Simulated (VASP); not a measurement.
**PbS: single point with B3LYP**

PbS:

```
Pb S
1.0
     0.00000    3.02392    3.02392
     3.02392    0.00000    3.02392
     3.02392    3.02392    0.00000
Pb S
1 1
Cartesian
  0.0000 0.0000 0.0000
  3.0239 3.0239 3.0239
```

| Property | Result |
| --- | --- |
| Program | VASP 6.6.1 |
| Task | single point |
| Functional | B3LYP |
| Potentials or basis | VASP PAW PBE potentials, release 64 (Pb_d, S) |
| Cutoff | 520 eV |
| k mesh | 4 × 4 × 4 |
| Occupations | fermi-dirac, width 0.05 eV |
| Spin | no spin polarisation |

```yaml
Pressure: 0.8 GPa
Band_gap_on_the_k_mesh: 1.58 eV
```

Levels at points of the mesh, in eV from the valence-band top:
| k point | band 8 | band 9 | band 10 | band 11 | band 12 | band 13 |
| --- | --- | --- | --- | --- | --- | --- |
| (0.00, 0.00, 0.00) | -2.10 | -2.10 | -2.10 | 6.26 | 6.26 | 6.26 |
| (0.50, 0.00, 0.00) | -1.71 | -1.71 | 0.00 | 1.58 | 3.13 | 3.13 |
| (0.50, 0.50, 0.00) | -5.10 | -3.36 | -3.36 | 5.45 | 6.76 | 6.76 |

Wall time 11 min on 1 thread of Intel(R) Xeon(R) Platinum 8375C CPU @ 2.90GHz (Ice Lake), on a shared host, peak memory 0.19 GiB.

Caveat: the k points lie up to 0.45 Å⁻¹ apart; the PAW data sets were made with another functional, which shifts forces and pressure a little; spin-orbit coupling is left out, which moves the levels of the heavy elements. A k mesh can miss the band edges.
